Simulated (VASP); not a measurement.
# NiO2 (R-3m) in VASP: single point with r2SCAN

Aim: the single point of NiO2 with r2SCAN.

Program: VASP 6.6.1. These are calculated values, not measurements. Logs are shortened: lines on timing, memory, paths and dates and some standing lists are left out, and cuts for length are marked.

## Step 1: The cell of the first run

It takes space group R-3m (No. 166, trigonal). The conventional cell has a = 2.774 Å, b = 2.774 Å, c = 15.322 Å, α = 90.00°, β = 90.00°, γ = 120.00°. Ni (site symmetry -3m) has 6 O at 1.86 Å within 2.5 Å. Within 2.5 Å of O (site symmetry 3m) lie 3 Ni at 1.86 Å and 3 O at 2.47 Å.

## Step 2: Single point, r2SCAN

POSCAR

```
NiO2
1.0
    1.3868755767      0.8007129875      5.1074453104
   -1.3868755767      0.8007129875      5.1074453104
    0.0000000000     -1.6014259751      5.1074453104
Ni O
1 2
Direct
    0.0000000000      0.0000000000      0.0000000000
    0.6052842837      0.6052842837      0.6052842837
    0.3947157163      0.3947157163      0.3947157163
```

INCAR.step1

```
SYSTEM = NiO2
PREC = Accurate
ENCUT = 770
ISMEAR = 0
SIGMA = 0.02
LREAL = .FALSE.
LASPH = .TRUE.
NELM = 120
NBANDS = 22
GGA = PE
ALGO = Normal
EDIFF = 1E-5
LWAVE = .TRUE.
LCHARG = .FALSE.
GGA_COMPAT = .FALSE.
```

INCAR.step2

```
SYSTEM = NiO2
PREC = Accurate
ENCUT = 770
EDIFF = 1E-6
ISMEAR = 0
SIGMA = 0.02
LREAL = .FALSE.
LASPH = .TRUE.
NELM = 120
ALGO = Normal
ISIF = 2
LWAVE = .FALSE.
LCHARG = .FALSE.
METAGGA = R2SCAN
LMIXTAU = .TRUE.
NBANDS = 22
ISTART = 1
GGA_COMPAT = .FALSE.
```

KPOINTS

```
Automatic mesh
0
G
  12 12 12
  0 0 0
```

Potentials or basis: VASP PAW PBE potentials, release 64 (Ni_sv_GW, O).

Run with:

```console
$ cat potpaw_PBE.64/Ni_sv_GW/POTCAR potpaw_PBE.64/O/POTCAR > POTCAR
$ cp INCAR.step1 INCAR
$ mpirun -np 1 vasp_std > vasp.out
$ cp INCAR.step2 INCAR
$ mpirun -np 1 vasp_std > vasp.out
```

OUTCAR:

```text
SYSTEM = NiO2
   PREC = Accurate
   ENCUT = 770
   EDIFF = 1E-6
   ISMEAR = 0
   LREAL = .FALSE.
   LASPH = .TRUE.
   NELM = 120
   ISIF = 2
   METAGGA = R2SCAN
   ISTART = 1

 ion  position               nearest neighbor table
   1  0.000  0.000  0.000-   2 1.86   3 1.86   2 1.86   2 1.86   3 1.86   3 1.86
   2  0.605  0.605  0.605-   1 1.86   1 1.86   1 1.86
   3  0.395  0.395  0.395-   1 1.86   1 1.86   1 1.86

  LATTYP: Found a trigonal (rhomboedric) cell.
 ALAT       =     5.3526220446
 COS(alpha) =     0.8657322104

  Lattice vectors:

 A1 = (   1.3868755767,   0.8007129875,   5.1074453104)
 A2 = (  -1.3868755767,   0.8007129875,   5.1074453104)
 A3 = (   0.0000000000,  -1.6014259751,   5.1074453104)

Analysis of symmetry for initial positions (statically):
=====================================================================
 Subroutine PRICEL returns:
 Original cell was already a primitive cell.

 Routine SETGRP: Setting up the symmetry group for a
 trigonal (rhombohedral) supercell.

 Subroutine GETGRP returns: Found 12 space group operations
 (whereof 12 operations were pure point group operations)
 out of a pool of 12 trial point group operations.

The static configuration has the point symmetry D_3d.

Analysis of symmetry for dynamics (positions and initial velocities):
=====================================================================
 Subroutine PRICEL returns:
 Original cell was already a primitive cell.

 Routine SETGRP: Setting up the symmetry group for a
 trigonal (rhombohedral) supercell.

 Subroutine GETGRP returns: Found 12 space group operations
 (whereof 12 operations were pure point group operations)
 out of a pool of 12 trial point group operations.

The dynamic configuration has the point symmetry D_3d.

 Subroutine INISYM returns: Found 12 space group operations
 (whereof 12 operations are pure point group operations),
 and found     1 'primitive' translations

----------------------------------------------------------------------------------------

                                     Primitive cell

  volume of cell :      34.0306

  direct lattice vectors                    reciprocal lattice vectors
     1.386875577  0.800712987  5.107445310     0.360522608  0.208147825  0.065264200
    -1.386875577  0.800712987  5.107445310    -0.360522608  0.208147825  0.065264200
     0.000000000 -1.601425975  5.107445310     0.000000000 -0.416295650  0.065264200

  length of vectors
     5.352622045  5.352622045  5.352622045     0.421380450  0.421380450  0.421380450

  position of ions in fractional coordinates (direct lattice)
     0.000000000  0.000000000  0.000000000
     0.605284284  0.605284284  0.605284284
     0.394715716  0.394715716  0.394715716

  ion indices of the primitive-cell ions
   primitive index   ion index
                 1           1
                 2           2
                 3           3

----------------------------------------------------------------------------------------

 KPOINTS: Automatic mesh

Automatic generation of k-mesh.
 Grid dimensions read from file:
 generate k-points for:   12   12   12

 Generating k-lattice:

  Cartesian coordinates                     Fractional coordinates (reciprocal lattice)
     0.030043551  0.017345652  0.005438683     0.083333333 -0.000000000  0.000000000
    -0.030043551  0.017345652  0.005438683    -0.000000000  0.083333333  0.000000000
     0.000000000 -0.034691304  0.005438683     0.000000000  0.000000000  0.083333333

  Length of vectors
     0.035115038  0.035115038  0.035115038

  Shift w.r.t. Gamma in fractional coordinates (k-lattice)
     0.000000000  0.000000000  0.000000000

 Subroutine IBZKPT returns following result:
 ===========================================

 Found    189 irreducible k-points:

 Following reciprocal coordinates:
            Coordinates               Weight
  0.000000  0.000000  0.000000      1.000000
  0.083333  0.000000 -0.000000      6.000000
  0.166667  0.000000  0.000000      6.000000
  0.250000  0.000000  0.000000      6.000000
  0.333333 -0.000000 -0.000000      6.000000
  0.416667  0.000000  0.000000      6.000000
[... 16 lines left out ...]
  0.500000  0.166667  0.000000     12.000000
 -0.416667  0.166667  0.000000     12.000000
 [... further k-points ...]
   k-points           NKPTS =    189   k-points in BZ     NKDIM =    189   number of bands    NBANDS=     22
   number of dos      NEDOS =    301   number of ions     NIONS =      3
   total plane-waves  NPLWV = 110592
   dimension x,y,z NGX =    48 NGY =   48 NGZ =   48
   dimension x,y,z NGXF=    96 NGYF=   96 NGZF=   96
   ions per type =               1   2
   NGX,Y,Z   is equivalent  to a cutoff of  14.91, 14.91, 14.91 a.u.
   NGXF,Y,Z  is equivalent  to a cutoff of  29.82, 29.82, 29.82 a.u.
 SYSTEM =  NiO2
   PREC   = accura    normal or accurate (medium, high low for compatibility)
   ISTART =      1    job   : 0-new  1-cont  2-samecut
   ICHARG =      0    charge: 1-file 2-atom 10-const
   ISPIN  =      1    spin polarized calculation?
   LNONCOLLINEAR =      F non collinear calculations
   LSORBIT =      F    spin-orbit coupling
   LASPH  =      T    aspherical Exc in radial PAW
   ENCUT  =  770.0 eV  56.59 Ry    7.52 a.u.  12.11 12.11 12.11*2*pi/ulx,y,z
   NELM   =    120;   NELMIN=  2; NELMDL=  0     # of ELM steps
   EDIFF  = 0.1E-05   stopping-criterion for ELM
   LREAL  =      F    real-space projection
   EDIFFG = 0.1E-04   stopping-criterion for IOM
   NSW    =      0    number of steps for IOM
   IBRION =     -1    ionic relax: 0-MD 1-quasi-New 2-CG
   NFREE  =      0    steps in history (QN), initial steepest desc. (CG)
   ISIF   =      2    stress and relaxation
   ISYM   =      2    0-nonsym 1-usesym 2-fastsym
   POTIM  = 0.5000    time-step for ionic-motion
   TEBEG  =    0.0;   TEEND  =   0.0 temperature during run
   PSTRESS=    0.0 pullay stress
   NELECT =      30.0000    total number of electrons
   NUPDOWN=      -1.0000    fix difference up-down
   EMIN   =  10.00;   EMAX   =-10.00  energy-range for DOS
   EFERMI =   0.00;   METHOD = LEGACY
   ISMEAR =     0;   SIGMA  =   0.02  broadening in eV -4-tet -1-fermi 0-gaus
   EFERMI_NEDOS =   21; number of points for ismear=-14 and -15
   IALGO  =     38    algorithm
   IMIX   =      4    mixing-type and parameters
     AMIX     =   0.40;   BMIX     =  1.00
     AMIX_MAG =   1.60;   BMIX_MAG =  1.00
  volume/ion in A,a.u.               =      11.34        76.55
  Fermi-wavevector in a.u.,A,eV,Ry     =   1.569732  2.966363 33.525545  2.464058
  Thomas-Fermi vector in A             =   2.671570
   LORBIT       =      0    0 simple, 1 ext, 2 COOP (PROOUT), +10 PAW based schemes
   METAGGA = R2SCAN    functional components
   LHFCALC =     F    Hartree Fock is set to
   AEXX    =    0.0000 exact exchange contribution
   IVDW    =     0    specifies the selected vdW correction
   LEPSILON=     F    determine dielectric tensor
   LRPA    =     F    only Hartree local field effects (RPA)
 non-spin polarized calculation
 Gauss-broadening in eV      SIGMA  =   0.02
  energy-cutoff  :      770.00
  volume of cell :       34.03
 maximum number of plane-waves:      1673
   NGX = 25   NGY = 25   NGZ = 25

 number of electron      30.0000008 magnetization

 Free energy of the ion-electron system (eV)
  ---------------------------------------------------
  ext. energy  EPLUGINS =         0.00000000
  ---------------------------------------------------
  free energy    TOTEN  =       -27.55112399 eV

  energy without entropy =      -27.55112399  energy(sigma->0) =      -27.55112399

 E-fermi :   1.1064     XC(G=0): -10.9772

 val. band max:        0.6816327310   @ k =  -0.4167   0.5000   0.4167
 cond. band min:       2.2810748427   @ k =   0.4167   0.4167   0.1667
 fundamental gap:      1.5994421117
 Fermi energy:         1.1063979437

 k-point     1 :       0.0000    0.0000    0.0000
  band No.  band energies     occupation
      1    -107.1121      2.00000
      2     -66.0632      2.00000
      3     -66.0632      2.00000
      4     -65.8188      2.00000
      5     -19.8028      2.00000
      6     -17.3877      2.00000
[... 14 lines left out ...]
     21      22.1795      0.00000
     22      22.1795      0.00000

 k-point     2 :       0.0833    0.0000   -0.0000
  band No.  band energies     occupation
      1    -107.1117      2.00000
      2     -66.0669      2.00000
      3     -66.0641      2.00000
      4     -65.8182      2.00000
      5     -19.7087      2.00000
      6     -17.3923      2.00000
[... 14 lines left out ...]
     21      21.4102      0.00000
     22      22.4638      0.00000

 k-point     3 :       0.1667    0.0000    0.0000
  band No.  band energies     occupation
      1    -107.1108      2.00000
      2     -66.0772      2.00000
      3     -66.0665      2.00000
      4     -65.8167      2.00000
      5     -19.4408      2.00000
      6     -17.4085      2.00000
[... 14 lines left out ...]
     21      19.9341      0.00000
     22      21.3573      0.00000

 k-point     4 :       0.2500    0.0000    0.0000
  band No.  band energies     occupation
      1    -107.1095      2.00000
      2     -66.0912      2.00000
      3     -66.0699      2.00000
      4     -65.8146      2.00000
      5     -19.0424      2.00000
      6     -17.4431      2.00000
[... 14 lines left out ...]
     21      18.6308      0.00000
     22      20.0767      0.00000

 k-point     5 :       0.3333   -0.0000   -0.0000
  band No.  band energies     occupation
      1    -107.1083      2.00000
      2     -66.1051      2.00000
      3     -66.0733      2.00000
      4     -65.8125      2.00000
      5     -18.5858      2.00000
      6     -17.5075      2.00000
[... 417 lines left out ...]
 k-point    22 :       0.4167    0.1667    0.0000
  band No.  band energies     occupation
      1    -107.1078      2.00000
      2     -66.1051      2.00000
      3     -66.0797      2.00000
      4     -65.8117      2.00000
      5     -18.4186      2.00000
      6     -17.5234      2.00000
[... 14 lines left out ...]
     21      17.9972      0.00000
     22      18.6235      0.00000

 k-point    23 :       0.5000    0.1667    0.0000
  band No.  band energies     occupation
      1    -107.1070      2.00000
      2     -66.1119      2.00000
      3     -66.0838      2.00000
      4     -65.8104      2.00000
      5     -18.0515      2.00000
      6     -17.6132      2.00000
[... 14 lines left out ...]
     21      18.5111      0.00000
     22      18.9174      0.00000

 k-point    24 :      -0.4167    0.1667    0.0000
  band No.  band energies     occupation
      1    -107.1067      2.00000
      2     -66.1144      2.00000
      3     -66.0854      2.00000
      4     -65.8099      2.00000
      5     -17.8409      2.00000
      6     -17.7172      2.00000
[... 14 lines left out ...]
     21      18.6554      0.00000
     22      18.9597      0.00000

 [... further k-points ...]

------------------------ aborting loop because EDIFF is reached ----------------------------------------

  FORCE on cell =-STRESS in cart. coord.  units (eV):
  Direction    XX          YY          ZZ          XY          YZ          ZX
  --------------------------------------------------------------------------------------
  -------------------------------------------------------------------------------------
  Total        0.1920329      0.1920329      0.0218612     -0.0000000     -0.0000000      0.0000000
  in kB        9.0410100      9.0410100      1.0292352     -0.0000000     -0.0000000      0.0000000
  external PRESSURE =       6.3704184 kB  Pullay stress =       0.0000000 kB

 VOLUME and BASIS-vectors are now :
 -----------------------------------------------------------------------------
  energy-cutoff  :      770.00
  volume of cell :       34.03
      direct lattice vectors                 reciprocal lattice vectors
     1.386875577  0.800712987  5.107445310     0.360522608  0.208147825  0.065264200
    -1.386875577  0.800712987  5.107445310    -0.360522608  0.208147825  0.065264200
     0.000000000 -1.601425975  5.107445310     0.000000000 -0.416295650  0.065264200

 POSITION                                       TOTAL-FORCE (eV/Angst)
 -----------------------------------------------------------------------------------
      0.00000      0.00000      0.00000         0.000000     -0.000000      0.000000
      0.00000     -0.00000      9.27437        -0.000000      0.000000     -0.059890
      0.00000     -0.00000      6.04797        -0.000000     -0.000000      0.059890
 -----------------------------------------------------------------------------------
    total drift:                                0.000000     -0.000000      0.000000

  FREE ENERGIE OF THE ION-ELECTRON SYSTEM (eV)
  ---------------------------------------------------
  free  energy   TOTEN  =       -27.5511239880 eV

  energy  without entropy=      -27.5511239880  energy(sigma->0) =      -27.55112399
```

Run time: 40 min. Hardware: 1 thread of Intel Xeon Platinum 8259CL at 2.50GHz (Skylake/Cascade Lake), shared host; peak memory 0.58 GiB.

Results:

```
Free energy            : -27.5511 eV
Pressure               : 0.6 GPa
Largest force          : 0.060 eV/Å
Band gap on the k mesh : 1.60 eV (least direct gap 1.82 eV)
```

Forces in eV/Å, atoms in the order of the input:
```
Ni   0.000  0.000  0.000
O    0.000  0.000 -0.060
O    0.000  0.000  0.060
```

Caveat: the PAW data sets were made with another functional, which shifts forces and pressure a little; the run has no spin polarisation.
